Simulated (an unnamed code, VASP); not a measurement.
# P in VASP and in the unnamed code

```
CELL_PARAMETERS angstrom
1.66089 -5.09867 0.00000
1.66089 5.09867 0.00000
0.00000 0.00000 4.16166
ATOMIC_POSITIONS crystal
P 0.89358 0.10642 0.07177
P 0.60642 0.39358 0.57177
P 0.10642 0.89358 0.92823
P 0.39358 0.60642 0.42823
```

Alike in both runs: functional PBE; dispersion D3(BJ); k mesh 12 × 12 × 8; occupations gaussian, width 0.01 eV; no spin polarisation.

The unnamed code relaxed the structure, and its values are those at the end. VASP's run is a single point on that final structure, the one shown.

|  | VASP | unnamed code |
| --- | --- | --- |
| version | VASP 6.6.1 | unnamed code |
| potentials or method | VASP PAW PBE potentials, release 64 (P) | scalar-relativistic, plane waves, PAW |
| plane-wave cutoff (eV) | 520 | 420 |
| valence electrons in the cell | 20 | 20 |

```tsv
	VASP	unnamed code	unnamed code less VASP
gap on the k mesh at the Fermi level (eV)	none	none	-
pressure (GPa)	-0.4	0.0	+0.35
rms of the force components (eV/Å)	0.035	0.002	-0.0331
```

A gap of «none» marks a metal or a gap that the smearing closes.

How long it took:

- unnamed code: 75 s of wall time on 1 thread of an Intel Xeon Platinum 8488C (Sapphire Rapids), started by `dft run input.yaml --threads 1 --pin off --max-ram 2560MiB --backend cpu --events-out ev --progress --plain --runs-dir out`.

Each run was timed once on a host shared with other jobs, which can slow it. The unnamed code's time covers its whole relaxation, of 8 steps. The unnamed code was a development build. These times show the scale of the cost.
